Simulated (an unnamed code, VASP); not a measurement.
**One calculation of Pt, two programs**

```
Pt
1.0
    -0.01958    1.95790    1.95790
     1.95790   -0.01958    1.95790
     1.93832    1.93832    0.00000
Pt
1
Direct
  0.00000 0.00000 0.00000
```

Change from the starting cell: strain -0.0200 x Voigt [0, 0, 0, 0, 0, 1], atoms carried along.

Alike in both runs: task single point; functional r2SCAN; k mesh 20 × 20 × 20; occupations gaussian, width 0.15 eV; no spin polarisation.

|  | VASP | unnamed code |
| --- | --- | --- |
| version | VASP 6.6.1 | unnamed code |
| potentials or method | VASP PAW PBE potentials, release 64 (Pt) | scalar-relativistic, plane waves, PAW |
| plane-wave cutoff (eV) | 520 | 500 |
| valence electrons in the cell | 10 | 18 |

```csv
,VASP,unnamed code,unnamed code less VASP
gap on the k mesh at the Fermi level (eV),none,none,-
pressure (GPa),6.3,5.5,-0.81
"traceless stress, the component that is largest in VASP (GPa)",1.54,1.49,-0.052
```

VASP's potentials were made for PBE, not for r2SCAN. A gap of «none» marks a metal or a gap that the smearing closes. With one functional, cell and mesh, what is left measures potentials, basis and numerics. VASP's potentials hold 10 valence electrons a cell and the unnamed code's 18, so a difference there can come from the potentials and not from the codes.

Spin-orbit coupling is off throughout.

Cost of the runs:

|  | VASP | unnamed code |
| --- | --- | --- |
| wall time | not given | 36 s |
| run on | 1 core | 1 thread |
| processor | Intel Xeon 6975P-C (Granite Rapids) | Intel Xeon Platinum 8259CL (Skylake/Cascade Lake) |
| launch command | `mpirun -np 1 vasp_std > vasp.out` | `dft run input.yaml --threads 1 --pin off --max-ram 2560MiB --backend cpu --events-out ev --progress --plain --runs-dir out` |

Each time is that of a single run on a shared host, so it is rough. A time includes anything else that the run computed. The unnamed code was a development build.
